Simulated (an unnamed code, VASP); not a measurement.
# One calculation of TiN, two programs

```
Ti N
1.0
     0.00000    2.13360    2.13360
     2.13360    0.00000    2.13360
     2.13360    2.13360    0.00000
Ti N
1 1
Cartesian
  0.0000 0.0000 0.0000
  2.1336 2.1336 2.1336
```

Alike in both runs: task single point; functional r2SCAN; k mesh 8 × 8 × 8; occupations gaussian, width 0.1 eV; collinear spin.

|  | VASP | unnamed code |
| --- | --- | --- |
| version | VASP 6.6.1 | unnamed code |
| potentials or method | VASP PAW PBE potentials, release 64 (Ti_sv, N_h) | scalar-relativistic, plane waves, PAW |
| plane-wave cutoff (eV) | 1460 | 500 |
| valence electrons in the cell | 17 | 17 |

The unnamed code gave:

* gap on the k mesh at the Fermi level (eV): none
* pressure (GPa): -6.7
* net moment per atom (μB): 0.00

Problem. Which values does VASP return?

Solution. gap on the k mesh at the Fermi level (eV): none; pressure (GPa): -5.4; net moment per atom (μB): 0.00.

VASP's potentials were made for PBE, not for r2SCAN. A gap of «none» marks a metal or a gap that the smearing closes. The unnamed code's warnings: seeded moment not kept, stability check not made.

Cost of the runs:

- unnamed code: 22 s of wall time on 1 thread of an Intel Xeon at 2.5 GHz (Skylake/Cascade Lake), started by `dft run input.yaml --threads 1 --pin off --max-ram 2560MiB --backend cpu --events-out ev --progress --plain --runs-dir out`.

Each time is that of a single run on a shared host, so it is rough. A run may also have computed things that aren't shown. The unnamed code was a development build. These times show the scale of the cost.
